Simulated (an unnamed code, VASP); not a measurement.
Two plane-wave programs on Sr2Be2Te3

```xyz
7
Lattice="6.7019 0.0000 0.0000 -3.3509 5.8040 0.0000 0.0000 0.0000 6.4388" Properties=species:S:1:pos:R:3 pbc="T T T"
Sr    3.3509    1.9347    3.2194
Sr    3.3509    1.9347    0.0000
Be    0.0000    0.0000    1.2822
Be    0.0000    0.0000    5.1566
Te   -1.6871    4.8434    3.2194
Te    0.0000    1.9212    3.2194
Te    1.6871    4.8434    3.2194
```

Alike in both runs: functional PBE; k mesh 3 × 3 × 3; occupations gaussian, width 0.2 eV; no spin polarisation.

The unnamed code relaxed the structure, and its values are those at the end. VASP's run is a single point on that final structure, the one shown.

|  | VASP | unnamed code |
| --- | --- | --- |
| version | VASP 6.6.1 | unnamed code |
| potentials or method | VASP PAW PBE potentials, release 64 (Sr_sv, Be, Te) | scalar-relativistic, plane waves, PAW |
| plane-wave cutoff (eV) | 520 | 420 |
| valence electrons in the cell | 42 | 72 |

VASP gave:

| Property | Result |
| --- | --- |
| gap on the k mesh at the Fermi level (eV) | none |
| pressure (GPa) | 0.3 |
| rms of the force components (eV/Å) | 0.014 |

Problem. What did the unnamed code give for the same quantities?

Solution. gap on the k mesh at the Fermi level (eV): none; pressure (GPa): 0.3; rms of the force components (eV/Å): 0.012.

A gap of «none» marks a metal or a gap that the smearing closes. VASP's potentials hold 42 valence electrons a cell and the unnamed code's 72, so a difference there can come from the potentials and not from the codes.

The k mesh is coarse, so the values compare programs but aren't converged. Spin-orbit coupling is off throughout.

Run times:

|  | unnamed code | VASP |
| --- | --- | --- |
| wall time | 105 s | not given |
| run on | 1 thread | 1 core |
| processor | Intel Xeon at 2.5 GHz (Skylake/Cascade Lake) | Intel Xeon Platinum 8259CL (Skylake/Cascade Lake) |
| launch command | `dft run input.yaml --threads 1 --pin off --max-ram 2560MiB --backend cpu --events-out ev --progress --plain --runs-dir out` | `mpirun -np 1 vasp_std > vasp.out` |

Each run was timed once on a shared host, so it is rough. The unnamed code's time covers its whole relaxation, of 8 steps. The unnamed code was a development build. These times show the scale of the cost.
